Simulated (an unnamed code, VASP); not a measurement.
Two plane-wave programs on Ti2Cl3

INCAR

```
ALGO = Normal ; EDIFF = 1E-6
ENCUT = 500 ; GGA = PE
GGA_COMPAT = F ; ISIF = 2
ISMEAR = 0 ; ISPIN = 2
LASPH = T ; LCHARG = F
LMAXMIX = 4 ; LORBIT = 11
LREAL = F ; LWAVE = F
MAGMOM = 1 1 1 1 0 0 0 0 0 0 ; NBANDS = 60
NELM = 200 ; PREC = Accurate
SIGMA = 0.1
```

KPOINTS

```
k-points
0
Gamma
  3 3 3
```

The input POSCAR:

```
Ti2Cl3
1.0
    3.2546000651      1.8790442237      5.9238608637
   -3.2546000651      1.8790442237      5.9238608637
    0.0000000000     -3.7580884475      5.9238608637
Ti Cl
4 6
Direct
    0.8521800000      0.8521800000      0.8521800000
    0.6478200000      0.6478200000      0.6478200000
    0.1478200000      0.1478200000      0.1478200000
    0.3521800000      0.3521800000      0.3521800000
    0.0562500000      0.4437500000      0.7500000000
    0.7500000000      0.0562500000      0.4437500000
    0.4437500000      0.7500000000      0.0562500000
    0.9437500000      0.5562500000      0.2500000000
    0.2500000000      0.9437500000      0.5562500000
    0.5562500000      0.2500000000      0.9437500000
```

Input for the unnamed code:

```yaml
crystal:
  lattice:
    - [3.2546000651, 1.8790442237, 5.9238608637]
    - [-3.2546000651, 1.8790442237, 5.9238608637]
    - [0.0, -3.7580884475, 5.9238608637]
  atoms:
    - { symbol: Ti, position: [0.85218, 0.85218, 0.85218], spin: 1.0 }
    - { symbol: Ti, position: [0.64782, 0.64782, 0.64782], spin: 1.0 }
    - { symbol: Ti, position: [0.14782, 0.14782, 0.14782], spin: 1.0 }
    - { symbol: Ti, position: [0.35218, 0.35218, 0.35218], spin: 1.0 }
    - { symbol: Cl, position: [0.05625, 0.44375, 0.75] }
    - { symbol: Cl, position: [0.75, 0.05625, 0.44375] }
    - { symbol: Cl, position: [0.44375, 0.75, 0.05625] }
    - { symbol: Cl, position: [0.94375, 0.55625, 0.25] }
    - { symbol: Cl, position: [0.25, 0.94375, 0.55625] }
    - { symbol: Cl, position: [0.55625, 0.25, 0.94375] }
basis:
  ecutwfc: 420
kpoints:
  mp_grid: { grid: [3, 3, 3] }
hamiltonian:
  xc: pbe
scf:
  occupations: { method: gaussian, width: 0.1 }
  lower_state_search: "off"
output:
  forces: true
  stress: true
  eigenvalues: true
  populations: true
magnetization:
  spin_polarized: true
```

Alike in both runs: task single point; functional PBE; k mesh 3 × 3 × 3; occupations gaussian, width 0.1 eV; collinear spin.

|  | VASP | unnamed code |
| --- | --- | --- |
| version | VASP 6.6.1 | unnamed code |
| potentials or method | VASP PAW PBE potentials, release 64 (Ti_sv, Cl) | scalar-relativistic, plane waves, PAW |
| plane-wave cutoff (eV) | 500 | 420 |
| valence electrons in the cell | 90 | 90 |

The unnamed code gave:

* gap on the k mesh at the Fermi level (eV): none
* pressure (GPa): -1.1
* traceless stress, the component that is largest in VASP (GPa): -1.11
* rms of the force components (eV/Å): 0.267
* net moment per atom (μB): 1.00
* size of the moment on the site where the two differ most (μB): 1.77

Task: Which values does VASP return?

Result: gap on the k mesh at the Fermi level (eV): none; pressure (GPa): -1.0; traceless stress, the component that is largest in VASP (GPa): -1.12; rms of the force components (eV/Å): 0.268; net moment per atom (μB): 1.00; size of the moment on the site where the two differ most (μB): 1.90.

Site moments also hang on the region over which each program counts them. Atom by atom the forces differ by 0.001 eV/Å (rms over components). A gap of «none» marks a metal or a gap that the smearing closes.

The k mesh is coarse, so the values compare programs but aren't converged.

Time and hardware:

|  | unnamed code | VASP |
| --- | --- | --- |
| wall time | 32 s | not given |
| run on | 1 thread | 1 core |
| processor | Intel Xeon Platinum 8259CL (Skylake/Cascade Lake) | virtual AMD Turin |
| launch command | `dft run input.yaml --threads 1 --pin off --max-ram 2560MiB --backend cpu --events-out ev --progress --plain --runs-dir out` | `mpirun -np 1 vasp_std > vasp.out` |

Each run was timed once on a shared host, so it is rough. A run may also have computed things that aren't shown. The unnamed code was a development build.
